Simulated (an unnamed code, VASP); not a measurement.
One calculation of Cd2TeO, two programs

```
O Cd Te
1.0
     4.11929    0.00000    0.00000
     0.00000    4.11929    0.00000
     0.00000    0.00000    5.29046
O Cd Te
1 2 1
Direct
  0.00000 0.00000 0.00000
  0.00000 0.50000 0.83989
  0.50000 0.00000 0.16011
  0.50000 0.50000 0.50000
```

Alike in both runs: task single point; functional r2SCAN; k mesh 6 × 6 × 4; occupations fermi-dirac, width 0.02 eV; no spin polarisation.

|  | VASP | unnamed code |
| --- | --- | --- |
| version | VASP 6.6.1 | unnamed code |
| potentials or method | VASP PAW PBE potentials, release 64 (O, Cd, Te) | plane waves, PAW |
| plane-wave cutoff (eV) | 520 | 500 |
| valence electrons in the cell | 36 | 62 |

The unnamed code gave:

```
pressure (GPa)                     : 4.7
rms of the force components (eV/Å) : 0.040
```

Task: What did VASP give for the same quantities?

Result: Pressure (GPa): 5.3; rms of the force components (eV/Å): 0.015.

VASP's potentials were made for PBE, not for r2SCAN. VASP's potentials hold 36 valence electrons a cell and the unnamed code's 62, so a difference there can come from the potentials and not from the codes.

Neither program's run includes spin-orbit coupling.

Run times:

|  | VASP | unnamed code |
| --- | --- | --- |
| wall time | not given | 8.1 s |
| run on | 1 core | 2 threads |
| processor | AMD EPYC 9R45 (Zen 5) | Arm Neoverse V2 |
| launch command | `mpirun -np 1 vasp_std > vasp.out` | `dft run input.yaml --threads 2 --pin off --max-ram 2764MiB --backend cpu --events-out ev --progress --plain --runs-dir out` |

Each run was timed once on a host shared with other jobs, which can slow it. A time includes anything else that the run computed. The unnamed code was a development build. These times show the scale of the cost.
